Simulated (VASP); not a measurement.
# Cu2O (Pn-3m) in VASP: a series of runs

The runs below take Cu2O through single point, with PBE.

Program: VASP 6.6.1. These are calculated values, not measurements. Logs are shortened: lines on timing, memory, paths and dates and some standing lists are left out, and cuts for length are marked.

## (1) The cell of the first run

Symmetry: Pn-3m, No. 224, cubic system. The conventional cell has a = 4.119 Å, b = 4.119 Å, c = 4.119 Å, α = 90.00°, β = 90.00°, γ = 90.00°. Within 2.4 Å of Cu (site symmetry -3m) lie 2 O at 1.78 Å. O (site symmetry -43m) has 4 Cu at 1.78 Å within 2.4 Å.

## (2) Single point, PBE (11.65 Å³/atom)

Input file INCAR:

```
ALGO = Normal ; EDIFF = 1E-6
ENCUT = 600 ; GGA = PE
GGA_COMPAT = False ; ISIF = 2
ISMEAR = 0 ; LASPH = True
LCHARG = False ; LREAL = False
LWAVE = False ; NBANDS = 37
NELM = 120 ; PREC = Accurate
SIGMA = 0.02
```

Input file KPOINTS:

```
k-points
0
Gamma
  8 8 8
```

Input file POSCAR:

```
Cu2O
1.0
    4.1189355062      0.0000000000      0.0000000000
    0.0000000000      4.1189355062      0.0000000000
    0.0000000000      0.0000000000      4.1189355062
Cu O
4 2
Direct
    0.2500000000      0.2500000000      0.2500000000
    0.2500000000      0.7500000000      0.7500000000
    0.7500000000      0.7500000000      0.2500000000
    0.7500000000      0.2500000000      0.7500000000
    0.0000000000      0.0000000000      0.0000000000
    0.5000000000      0.5000000000      0.5000000000
```

Potentials or basis: VASP PAW PBE potentials, release 64 (Cu, O).

On the command line:

```sh
> cat potpaw_PBE.64/Cu/POTCAR potpaw_PBE.64/O/POTCAR > POTCAR
> mpirun -np 1 vasp_std > vasp.out
```

OUTCAR:

```text
EDIFF = 1E-6
   ENCUT = 600
   GGA = PE
   ISIF = 2
   ISMEAR = 0
   LASPH = True
   LREAL = False
   NELM = 120
   PREC = Accurate

 ion  position               nearest neighbor table
   1  0.250  0.250  0.250-   5 1.78   6 1.78
   2  0.250  0.750  0.750-   5 1.78   6 1.78
   3  0.750  0.750  0.250-   5 1.78   6 1.78
   4  0.750  0.250  0.750-   5 1.78   6 1.78
   5  0.000  0.000  0.000-   1 1.78   2 1.78   3 1.78   4 1.78
   6  0.500  0.500  0.500-   1 1.78   2 1.78   3 1.78   4 1.78

  LATTYP: Found a simple cubic cell.
 ALAT       =     4.1189355062

  Lattice vectors:

 A1 = (   4.1189355062,   0.0000000000,   0.0000000000)
 A2 = (   0.0000000000,   4.1189355062,   0.0000000000)
 A3 = (   0.0000000000,   0.0000000000,   4.1189355062)

Analysis of symmetry for initial positions (statically):
=====================================================================
 Subroutine PRICEL returns:
 Original cell was already a primitive cell.

 Routine SETGRP: Setting up the symmetry group for a
 simple cubic supercell.

 Subroutine GETGRP returns: Found 48 space group operations
 (whereof 24 operations were pure point group operations)
 out of a pool of 48 trial point group operations.

The static configuration has the point symmetry T_d .
 The point group associated with its full space group is O_h .

Analysis of symmetry for dynamics (positions and initial velocities):
=====================================================================
 Subroutine PRICEL returns:
 Original cell was already a primitive cell.

 Routine SETGRP: Setting up the symmetry group for a
 simple cubic supercell.

 Subroutine GETGRP returns: Found 48 space group operations
 (whereof 24 operations were pure point group operations)
 out of a pool of 48 trial point group operations.

The dynamic configuration has the point symmetry T_d .
 The point group associated with its full space group is O_h .

 Subroutine INISYM returns: Found 48 space group operations
 (whereof 24 operations are pure point group operations),
 and found     1 'primitive' translations

----------------------------------------------------------------------------------------

                                     Primitive cell

  volume of cell :      69.8803

  direct lattice vectors                    reciprocal lattice vectors
     4.118935506  0.000000000  0.000000000     0.242781175  0.000000000  0.000000000
     0.000000000  4.118935506  0.000000000     0.000000000  0.242781175  0.000000000
     0.000000000  0.000000000  4.118935506     0.000000000  0.000000000  0.242781175

  length of vectors
     4.118935506  4.118935506  4.118935506     0.242781175  0.242781175  0.242781175

  position of ions in fractional coordinates (direct lattice)
     0.250000000  0.250000000  0.250000000
     0.250000000  0.750000000  0.750000000
     0.750000000  0.750000000  0.250000000
     0.750000000  0.250000000  0.750000000
     0.000000000  0.000000000  0.000000000
     0.500000000  0.500000000  0.500000000

  ion indices of the primitive-cell ions
   primitive index   ion index
                 1           1
                 2           2
                 3           3
                 4           4
                 5           5
                 6           6

----------------------------------------------------------------------------------------

 KPOINTS: k-points

Automatic generation of k-mesh.
 Grid dimensions read from file:
 generate k-points for:    8    8    8

 Generating k-lattice:

  Cartesian coordinates                     Fractional coordinates (reciprocal lattice)
     0.030347647  0.000000000  0.000000000     0.125000000  0.000000000  0.000000000
     0.000000000  0.030347647  0.000000000     0.000000000  0.125000000  0.000000000
     0.000000000  0.000000000  0.030347647     0.000000000  0.000000000  0.125000000

  Length of vectors
     0.030347647  0.030347647  0.030347647

  Shift w.r.t. Gamma in fractional coordinates (k-lattice)
     0.000000000  0.000000000  0.000000000

 Subroutine IBZKPT returns following result:
 ===========================================

 Found     35 irreducible k-points:

 Following reciprocal coordinates:
            Coordinates               Weight
  0.000000  0.000000  0.000000      1.000000
  0.125000  0.000000  0.000000      6.000000
  0.250000  0.000000  0.000000      6.000000
  0.375000  0.000000  0.000000      6.000000
  0.500000  0.000000  0.000000      3.000000
  0.125000  0.125000  0.000000     12.000000
[... 16 lines left out ...]
  0.375000  0.375000  0.125000     24.000000
  0.500000  0.375000  0.125000     24.000000
 [... further k-points ...]
   k-points           NKPTS =     35   k-points in BZ     NKDIM =     35   number of bands    NBANDS=     37
   number of dos      NEDOS =    301   number of ions     NIONS =      6
   total plane-waves  NPLWV =  46656
   dimension x,y,z NGX =    36 NGY =   36 NGZ =   36
   dimension x,y,z NGXF=    72 NGYF=   72 NGZF=   72
   ions per type =               4   2
   NGX,Y,Z   is equivalent  to a cutoff of  14.53, 14.53, 14.53 a.u.
   NGXF,Y,Z  is equivalent  to a cutoff of  29.06, 29.06, 29.06 a.u.
 SYSTEM =  unknown system
   PREC   = accura    normal or accurate (medium, high low for compatibility)
   ISTART =      0    job   : 0-new  1-cont  2-samecut
   ICHARG =      2    charge: 1-file 2-atom 10-const
   ISPIN  =      1    spin polarized calculation?
   LNONCOLLINEAR =      F non collinear calculations
   LSORBIT =      F    spin-orbit coupling
   LASPH  =      T    aspherical Exc in radial PAW
   ENCUT  =  600.0 eV  44.10 Ry    6.64 a.u.   8.23  8.23  8.23*2*pi/ulx,y,z
   NELM   =    120;   NELMIN=  2; NELMDL= -5     # of ELM steps
   EDIFF  = 0.1E-05   stopping-criterion for ELM
   LREAL  =      F    real-space projection
   EDIFFG = 0.1E-04   stopping-criterion for IOM
   NSW    =      0    number of steps for IOM
   IBRION =     -1    ionic relax: 0-MD 1-quasi-New 2-CG
   NFREE  =      0    steps in history (QN), initial steepest desc. (CG)
   ISIF   =      2    stress and relaxation
   ISYM   =      2    0-nonsym 1-usesym 2-fastsym
   POTIM  = 0.5000    time-step for ionic-motion
   TEBEG  =    0.0;   TEEND  =   0.0 temperature during run
   PSTRESS=    0.0 pullay stress
   NELECT =      56.0000    total number of electrons
   NUPDOWN=      -1.0000    fix difference up-down
   EMIN   =  10.00;   EMAX   =-10.00  energy-range for DOS
   EFERMI =   0.00;   METHOD = LEGACY
   ISMEAR =     0;   SIGMA  =   0.02  broadening in eV -4-tet -1-fermi 0-gaus
   EFERMI_NEDOS =   21; number of points for ismear=-14 and -15
   IALGO  =     38    algorithm
   IMIX   =      4    mixing-type and parameters
     AMIX     =   0.40;   BMIX     =  1.00
     AMIX_MAG =   1.60;   BMIX_MAG =  1.00
  volume/ion in A,a.u.               =      11.65        78.60
  Fermi-wavevector in a.u.,A,eV,Ry     =   1.520615  2.873545 31.460330  2.312269
  Thomas-Fermi vector in A             =   2.629441
   LORBIT       =      0    0 simple, 1 ext, 2 COOP (PROOUT), +10 PAW based schemes
   GGA     = PE    functional components
   LHFCALC =     F    Hartree Fock is set to
   AEXX    =    0.0000 exact exchange contribution
   IVDW    =     0    specifies the selected vdW correction
   LEPSILON=     F    determine dielectric tensor
   LRPA    =     F    only Hartree local field effects (RPA)
 non-spin polarized calculation
 Gauss-broadening in eV      SIGMA  =   0.02
  energy-cutoff  :      600.00
  volume of cell :       69.88
 maximum number of plane-waves:      2360
 NGX is ok and might be reduce to    36
   NGX = 17   NGY = 17   NGZ = 17

 number of electron      56.0000011 magnetization

 Free energy of the ion-electron system (eV)
  ---------------------------------------------------
  ext. energy  EPLUGINS =         0.00000000
  ---------------------------------------------------
  free energy    TOTEN  =       -26.71848146 eV

  energy without entropy =      -26.71848146  energy(sigma->0) =      -26.71848146

 E-fermi :   6.1555     XC(G=0): -11.6022

 val. band max:        5.9773986941   @ k =   0.0000   0.0000   0.0000
 cond. band min:       6.7690007533   @ k =   0.0000   0.0000   0.0000
 fundamental gap:      0.7916020592
 Fermi energy:         6.1554697843

 k-point     1 :       0.0000    0.0000    0.0000
  band No.  band energies     occupation
      1     -15.0751      2.00000
      2     -14.1186      2.00000
      3      -2.1913      2.00000
      4      -2.1913      2.00000
      5      -2.1913      2.00000
      6       0.4326      2.00000
[... 29 lines left out ...]
     36      15.6195      0.00000
     37      15.6195      0.00000

 k-point     2 :       0.1250    0.0000    0.0000
  band No.  band energies     occupation
      1     -15.0389      2.00000
      2     -14.1550      2.00000
      3      -2.1430      2.00000
      4      -2.1254      2.00000
      5      -2.1254      2.00000
      6       0.0744      2.00000
[... 29 lines left out ...]
     36      15.2338      0.00000
     37      15.2338      0.00000

 k-point     3 :       0.2500    0.0000    0.0000
  band No.  band energies     occupation
      1     -14.9357      2.00000
      2     -14.2587      2.00000
      3      -1.9955      2.00000
      4      -1.9370      2.00000
      5      -1.9370      2.00000
      6      -0.4342      2.00000
[... 29 lines left out ...]
     36      14.5684      0.00000
     37      14.5684      0.00000
[... 761 lines left out ...]
 k-point    23 :       0.3750    0.3750    0.1250
  band No.  band energies     occupation
      1     -14.6915      2.00000
      2     -14.4509      2.00000
      3      -2.2302      2.00000
      4      -2.0467      2.00000
      5      -1.4213      2.00000
      6      -0.7379      2.00000
[... 29 lines left out ...]
     36      16.0673      0.00000
     37      17.1150      0.00000

 k-point    24 :       0.5000    0.3750    0.1250
  band No.  band energies     occupation
      1     -14.6768      2.00000
      2     -14.4578      2.00000
      3      -2.2160      2.00000
      4      -2.1710      2.00000
      5      -1.3749      2.00000
      6      -0.7540      2.00000
[... 29 lines left out ...]
     36      15.6712      0.00000
     37      16.9984      0.00000

 [... further k-points ...]

------------------------ aborting loop because EDIFF is reached ----------------------------------------

  FORCE on cell =-STRESS in cart. coord.  units (eV):
  Direction    XX          YY          ZZ          XY          YZ          ZX
  --------------------------------------------------------------------------------------
  -------------------------------------------------------------------------------------
  Total        8.9379246      8.9379246      8.9379246      0.0000000      0.0000000      0.0000000
  in kB      204.9237504    204.9237504    204.9237504      0.0000000      0.0000000      0.0000000
  external PRESSURE =     204.9237504 kB  Pullay stress =       0.0000000 kB

 VOLUME and BASIS-vectors are now :
 -----------------------------------------------------------------------------
  energy-cutoff  :      600.00
  volume of cell :       69.88
      direct lattice vectors                 reciprocal lattice vectors
     4.118935506  0.000000000  0.000000000     0.242781175  0.000000000  0.000000000
     0.000000000  4.118935506  0.000000000     0.000000000  0.242781175  0.000000000
     0.000000000  0.000000000  4.118935506     0.000000000  0.000000000  0.242781175

 POSITION                                       TOTAL-FORCE (eV/Angst)
 -----------------------------------------------------------------------------------
      1.02973      1.02973      1.02973        -0.000000      0.000000     -0.000000
      1.02973      3.08920      3.08920         0.000000      0.000000     -0.000000
      3.08920      3.08920      1.02973         0.000000      0.000000      0.000000
      3.08920      1.02973      3.08920        -0.000000     -0.000000      0.000000
      0.00000      0.00000      0.00000         0.000000     -0.000000     -0.000000
      2.05947      2.05947      2.05947         0.000000     -0.000000     -0.000000
 -----------------------------------------------------------------------------------
    total drift:                                0.000000      0.000000      0.000000

  FREE ENERGIE OF THE ION-ELECTRON SYSTEM (eV)
  ---------------------------------------------------
  free  energy   TOTEN  =       -26.7184814568 eV

  energy  without entropy=      -26.7184814568  energy(sigma->0) =      -26.71848146
```

Run time: 2.6 min. Hardware: 1 thread of Intel Xeon 8259CL, shared host; peak memory 0.24 GiB.

What came out:

```yaml
Free_energy: -26.7185 eV
Pressure: 20.5 GPa
Band_gap_on_the_k_mesh: 0.79 eV
```

Levels at points of the mesh, in eV from the valence-band top:
| k point | band 26 | band 27 | band 28 | band 29 | band 30 | band 31 |
| --- | --- | --- | --- | --- | --- | --- |
| (0.00, 0.00, 0.00) | 0.00 | 0.00 | 0.00 | 0.79 | 0.88 | 0.88 |
| (0.50, 0.00, 0.00) | -1.39 | -0.46 | -0.46 | 2.52 | 2.52 | 4.20 |
| (0.50, 0.50, 0.00) | -1.41 | -0.76 | -0.76 | 1.98 | 1.98 | 4.06 |
| (0.50, 0.50, 0.50) | -0.66 | -0.66 | -0.66 | 2.30 | 2.30 | 2.30 |

Caveat: the cell stands under pressure; semilocal functionals underestimate gaps, and a narrow one can read as zero.

(Part 1 of 2 ends here.)
